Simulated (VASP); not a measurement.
# Li2AlO (P3m1) in VASP: notebook

Li2AlO is run at these levels: PBE; tasks: relaxation of cell and atoms, single point.

All numbers are computed with VASP 6.6.1; they aren't measurements. Logs are shortened: lines on timing, memory, paths and dates and some standing lists are left out, and cuts for length are marked.

## 1. The cell of the first run

Symmetry: P3m1, No. 156, trigonal system. Conventional cell: a = 2.825 Å, b = 2.825 Å, c = 6.926 Å, α = 90.00°, β = 90.00°, γ = 120.00°. Within 3.5 Å of Li (site symmetry 3m) lie 3 Al at 2.69 Å and 9 Li at 2.83 to 2.86 Å and 1 O at 3.25 Å. Li (site symmetry 3m) has 3 O at 2.11 Å and 1 Al at 2.44 Å and 9 Li at 2.83 to 2.86 Å within 2.9 Å. Al (site symmetry 3m) has 3 O at 1.97 Å and 4 Li at 2.44 to 2.69 Å within 2.7 Å. O (site symmetry 3m) has 3 Al at 1.97 Å and 3 Li at 2.11 Å within 2.6 Å.

The cell was generated, and may not be a known phase.

## 2. Relaxation of cell and atoms, PBE

The input, INCAR:

```
SYSTEM = Li2AlO
PREC     = Accurate       ! precision mode
ENCUT    = 750            ! plane-wave cutoff, eV
EDIFF    = 1E-7           ! SCF threshold, eV
ISMEAR   = 0              ! smearing method
SIGMA    = 0.1            ! smearing width, eV
LREAL    = .FALSE.        ! projectors in reciprocal space
LASPH    = .TRUE.         ! aspherical terms in the spheres
NELM     = 120            ! most SCF steps
ALGO     = Normal         ! electronic algorithm
ISIF     = 3              ! what is computed and relaxed
LWAVE    = .FALSE.        ! write WAVECAR
LCHARG   = .FALSE.        ! write CHGCAR
GGA      = PE             ! functional
IBRION   = 2              ! ionic algorithm
NSW      = 90             ! ionic steps
EDIFFG   = -0.04          ! ionic threshold
GGA_COMPAT= .FALSE.      
NELMIN   = 4
```

The input, KPOINTS:

```
regular mesh
0
G
  6 6 4
  0 0 0
```

The input, POSCAR:

```
Li2AlO
1.0
    2.8253920093      0.0000000000      0.0000000000
   -1.4126960047      2.4468612557      0.0000000000
    0.0000000000      0.0000000000      6.9260731244
Li Al O
2 1 1
Direct
    0.6666666667      0.3333333333      0.6016436588
    0.0000000000      0.0000000000      0.9402375938
    0.0000000000      0.0000000000      0.2931903260
    0.6666666667      0.3333333333      0.1328310014
```

Potentials or basis: VASP PAW PBE potentials, release 64 (Li_sv, Al, O).

Run with:

```
$ cat potpaw_PBE.64/Li_sv/POTCAR potpaw_PBE.64/Al/POTCAR potpaw_PBE.64/O/POTCAR > POTCAR
$ mpirun -np 1 vasp_std > vasp.out
```

OUTCAR:

```text
SYSTEM = Li2AlO
   PREC = Accurate
   ENCUT = 750
   EDIFF = 1E-7
   ISMEAR = 0
   LREAL = .FALSE.
   LASPH = .TRUE.
   NELM = 120
   ISIF = 3
   GGA = PE
   IBRION = 2
   NSW = 90
   EDIFFG = -0.04
   NELMIN = 4

 ion  position               nearest neighbor table
   1  0.667  0.333  0.602-   3 2.69   3 2.69   3 2.69
   2  0.000  0.000  0.940-   4 2.11   4 2.11   4 2.11   3 2.44
   3  0.000  0.000  0.293-   4 1.97   4 1.97   4 1.97   2 2.44   1 2.69   1 2.69   1 2.69
   4  0.667  0.333  0.133-   3 1.97   3 1.97   3 1.97   2 2.11   2 2.11   2 2.11

  LATTYP: Found a hexagonal cell.
 ALAT       =     2.8253920093
 C/A-ratio  =     2.4513671383

  Lattice vectors:

 A1 = (   2.8253920093,   0.0000000000,   0.0000000000)
 A2 = (  -1.4126960047,   2.4468612557,   0.0000000000)
 A3 = (   0.0000000000,   0.0000000000,   6.9260731244)

Analysis of symmetry for initial positions (statically):
=====================================================================
 Subroutine PRICEL returns:
 Original cell was already a primitive cell.

 Routine SETGRP: Setting up the symmetry group for a
 hexagonal supercell.

 Subroutine GETGRP returns: Found  6 space group operations
 (whereof  6 operations were pure point group operations)
 out of a pool of 24 trial point group operations.

The static configuration has the point symmetry C_3v.

Analysis of symmetry for dynamics (positions and initial velocities):
=====================================================================
 Subroutine PRICEL returns:
 Original cell was already a primitive cell.

 Routine SETGRP: Setting up the symmetry group for a
 hexagonal supercell.

 Subroutine GETGRP returns: Found  6 space group operations
 (whereof  6 operations were pure point group operations)
 out of a pool of 24 trial point group operations.

The dynamic configuration has the point symmetry C_3v.

 Subroutine INISYM returns: Found  6 space group operations
 (whereof  6 operations are pure point group operations),
 and found     1 'primitive' translations

----------------------------------------------------------------------------------------

                                     Primitive cell

  volume of cell :      47.8823

  direct lattice vectors                    reciprocal lattice vectors
     2.825392009  0.000000000  0.000000000     0.353933188  0.204343421  0.000000000
    -1.412696005  2.446861256  0.000000000     0.000000000  0.408686842  0.000000000
     0.000000000  0.000000000  6.926073124     0.000000000  0.000000000  0.144381958

  length of vectors
[... 94 lines left out ...]
   TEBEG  =    0.0;   TEEND  =   0.0 temperature during run
   PSTRESS=    0.0 pullay stress
   NELECT =      15.0000    total number of electrons
   NUPDOWN=      -1.0000    fix difference up-down
   EMIN   =  10.00;   EMAX   =-10.00  energy-range for DOS
   EFERMI =   0.00;   METHOD = LEGACY
   ISMEAR =     0;   SIGMA  =   0.10  broadening in eV -4-tet -1-fermi 0-gaus
   EFERMI_NEDOS =   21; number of points for ismear=-14 and -15
   IALGO  =     38    algorithm
   IMIX   =      4    mixing-type and parameters
     AMIX     =   0.40;   BMIX     =  1.00
     AMIX_MAG =   1.60;   BMIX_MAG =  1.00
  volume/ion in A,a.u.               =      11.97        80.78
  Fermi-wavevector in a.u.,A,eV,Ry     =   1.111852  2.101095 16.819716  1.236214
  Thomas-Fermi vector in A             =   2.248419
   LORBIT       =      0    0 simple, 1 ext, 2 COOP (PROOUT), +10 PAW based schemes
   GGA     = PE    functional components
   LHFCALC =     F    Hartree Fock is set to
   AEXX    =    0.0000 exact exchange contribution
   IVDW    =     0    specifies the selected vdW correction
   LEPSILON=     F    determine dielectric tensor
   LRPA    =     F    only Hartree local field effects (RPA)
 conjugate gradient relaxation of ions
 non-spin polarized calculation
 Gauss-broadening in eV      SIGMA  =   0.10
  energy-cutoff  :      750.00
  volume of cell :       47.88
 maximum number of plane-waves:      2252
 NGX is ok and might be reduce to    28
   NGX = 13   NGY = 13   NGZ = 31

--------------------------------------- Ionic step        1  -------------------------------------------

 number of electron      15.0000004 magnetization

 Free energy of the ion-electron system (eV)
  ---------------------------------------------------
  ext. energy  EPLUGINS =         0.00000000
  ---------------------------------------------------
  free energy    TOTEN  =       -17.06203742 eV

  energy without entropy =      -17.05491929  energy(sigma->0) =      -17.05847835

------------------------ aborting loop because EDIFF is reached ----------------------------------------

  FORCE on cell =-STRESS in cart. coord.  units (eV):
  Direction    XX          YY          ZZ          XY          YZ          ZX
  --------------------------------------------------------------------------------------
  -------------------------------------------------------------------------------------
  Total       -0.0346354     -0.0346354      2.8440730      0.0000000      0.0000000     -0.0000000
  in kB       -1.1589245     -1.1589245     95.1647667      0.0000000      0.0000000     -0.0000000
  external PRESSURE =      30.9489726 kB  Pullay stress =       0.0000000 kB
[... 95 lines left out ...]
  FREE ENERGIE OF THE ION-ELECTRON SYSTEM (eV)
  ---------------------------------------------------
  free  energy   TOTEN  =       -17.1489428802 eV

  energy  without entropy=      -17.1443600008  energy(sigma->0) =      -17.14665144

[... ionic steps 4 to 7 ...]

--------------------------------------- Ionic step        8  -------------------------------------------

 number of electron      15.0000002 magnetization

------------------------ aborting loop because EDIFF is reached ----------------------------------------
[... 71 lines left out ...]
--------------------------------------- Ionic step       10  -------------------------------------------

 number of electron      15.0000004 magnetization

 Free energy of the ion-electron system (eV)
  ---------------------------------------------------
  ext. energy  EPLUGINS =         0.00000000
  ---------------------------------------------------
  free energy    TOTEN  =       -17.17760779 eV

  energy without entropy =      -17.17184219  energy(sigma->0) =      -17.17472499

 E-fermi :   4.6074     XC(G=0):  -9.0615

 val. band max:        4.5565480888   @ k =   0.5000  -0.0000   0.5000
 cond. band min:       4.6833269737   @ k =   0.3333   0.0000   0.0000
 fundamental gap:      0.1267788849
 Fermi energy:         4.6074425722

 k-point     1 :       0.0000    0.0000    0.0000
  band No.  band energies     occupation
      1     -42.2405      2.00000
      2     -41.5166      2.00000
      3     -16.8409      2.00000
      4      -4.2133      2.00000
      5      -0.0577      2.00000
      6       0.2314      2.00000
      7       0.2314      2.00000
      8       2.6794      2.00000
      9       5.9319      0.00000
     10       9.6510      0.00000
     11      11.6849      0.00000
[... 351 lines left out ...]
  FREE ENERGIE OF THE ION-ELECTRON SYSTEM (eV)
  ---------------------------------------------------
  free  energy   TOTEN  =       -17.1776077925 eV

  energy  without entropy=      -17.1718421869  energy(sigma->0) =      -17.17472499

 reached required accuracy - stopping structural energy minimisation
```

It took 2.8 min on 1 thread of Intel Xeon (Emerald Rapids), shared host; peak memory 0.23 GiB.

What came out:

| Quantity | Value |
| --- | --- |
| Free energy | -17.1776 eV |
| Relaxed volume | 12.90 Å³/atom |
| Relaxed cell | a = 2.828 Å, b = 2.828 Å, c = 7.448 Å, α = 90.00°, β = 90.00°, γ = 120.00° |
| Space group after relaxing (to 0.1 Å) | P3m1 (No. 156) |
| Energy gained by relaxing | 28.9 meV/atom |
| Ionic steps | 10 |
| Pressure after relaxing | 0.2 GPa |
| Largest force after relaxing | 0.008 eV/Å |
| Band gap on the k mesh | zero (an odd number of electrons rules out a gap without spin polarisation) |

Forces in eV/Å, atoms in the order of the input:
```
Li   0.000  0.000  0.004
Li   0.000  0.000  0.008
Al   0.000  0.000 -0.007
O    0.000  0.000 -0.006
```

The path:
```csv
step,energy change (eV),largest force (eV/Å),pressure (GPa),volume (Å³)
1,0.0000,0.2501,3.09,47.88
2,-0.0716,0.5601,0.94,49.48
3,-0.0869,0.8063,-0.69,50.90
4,-0.1093,0.2208,0.40,51.70
5,-0.1112,0.1429,0.14,51.53
6,-0.1133,0.1121,0.05,51.59
7,-0.1137,0.0912,0.01,51.64
8,-0.1147,0.0548,-0.11,51.68
9,-0.1150,0.0841,-0.19,51.70
10,-0.1156,0.0082,0.19,51.58
```

Final structure:
```
CELL_PARAMETERS angstrom
2.82788 0.00000 0.00000
-1.41394 2.44901 0.00000
0.00000 0.00000 7.44811
ATOMIC_POSITIONS crystal
Li 0.66667 0.33333 0.59820
Li 0.00000 0.00000 0.94466
Al 0.00000 0.00000 0.28562
O 0.66667 0.33333 0.13942
```

Caveat: the k points lie up to 0.43 Å⁻¹ apart in the final cell, too coarse for converged energies and pressures of a metal.

## 3. Single point, PBE

This run uses another cell than the first one, of 13.01 Å³/atom.

The input, INCAR:

```
SYSTEM = Li2AlO
PREC     = Accurate       ! precision mode
ENCUT    = 750            ! plane-wave cutoff, eV
EDIFF    = 1E-6           ! SCF threshold, eV
ISMEAR   = 0              ! smearing method
SIGMA    = 0.1            ! smearing width, eV
LREAL    = .FALSE.        ! projectors in reciprocal space
LASPH    = .TRUE.         ! aspherical terms in the spheres
NELM     = 120            ! most SCF steps
ALGO     = Normal         ! electronic algorithm
ISIF     = 2              ! what is computed and relaxed
LWAVE    = .FALSE.        ! write WAVECAR
LCHARG   = .FALSE.        ! write CHGCAR
GGA      = PE             ! functional
NBANDS   = 16             ! bands
GGA_COMPAT= .FALSE.
```

KPOINTS is that of step 2.

The input, POSCAR:

```
Li2AlO
1.0
    2.8328413704      0.0000000000      0.0000000000
   -1.4164206852      2.4533125916      0.0000000000
    0.0000000000      0.0000000000      7.4870713890
Li Al O
2 1 1
Direct
    0.6666666667      0.3333333333      0.5978832733
    0.0000000000      0.0000000000      0.9448139458
    0.0000000000      0.0000000000      0.2851796654
    0.6666666667      0.3333333333      0.1400256955
```

Potentials or basis: VASP PAW PBE potentials, release 64 (Li_sv, Al, O).

Run with:

```
$ cat potpaw_PBE.64/Li_sv/POTCAR potpaw_PBE.64/Al/POTCAR potpaw_PBE.64/O/POTCAR > POTCAR
$ mpirun -np 1 vasp_std > vasp.out
```

Wall time 30 s (1 thread of Intel Xeon 8481C, shared host); peak memory 0.23 GiB.

Results (log left out):

```
Free energy            : -17.1844 eV
Pressure               : -0.2 GPa
Largest force          : 0.010 eV/Å
Band gap on the k mesh : zero (an odd number of electrons rules out a gap without spin polarisation)
```

Forces in eV/Å, atoms in the order of the input:
```
Li   0.000  0.000 -0.002
Li   0.000  0.000  0.010
Al   0.000  0.000 -0.006
O    0.000  0.000 -0.001
```

Levels at points of the mesh, in eV from the Fermi level:
| k point | band 4 | band 5 | band 6 | band 7 | band 8 | band 9 | band 10 | band 11 | band 12 | band 13 |
| --- | --- | --- | --- | --- | --- | --- | --- | --- | --- | --- |
| (0.00, 0.00, 0.00) | -8.80 | -4.65 | -4.38 | -4.38 | -1.94 | 1.27 | 4.98 | 6.97 | 11.57 | 11.57 |
| (0.50, 0.00, 0.00) | -8.97 | -6.46 | -5.27 | -1.44 | -0.05 | 1.64 | 3.09 | 5.00 | 7.19 | 7.56 |
| (0.00, 0.00, 0.50) | -8.81 | -4.40 | -4.38 | -4.38 | -2.55 | 2.23 | 4.04 | 7.94 | 10.98 | 11.58 |
| (0.50, 0.00, 0.50) | -8.97 | -6.46 | -5.27 | -1.49 | -0.05 | 2.17 | 2.53 | 5.25 | 5.94 | 8.61 |

Caveat: the k points lie up to 0.43 Å⁻¹ apart, too coarse for converged energies and pressures of a metal.

The gap in the log of VASP goes by the Fermi energy; the results here count the filled bands.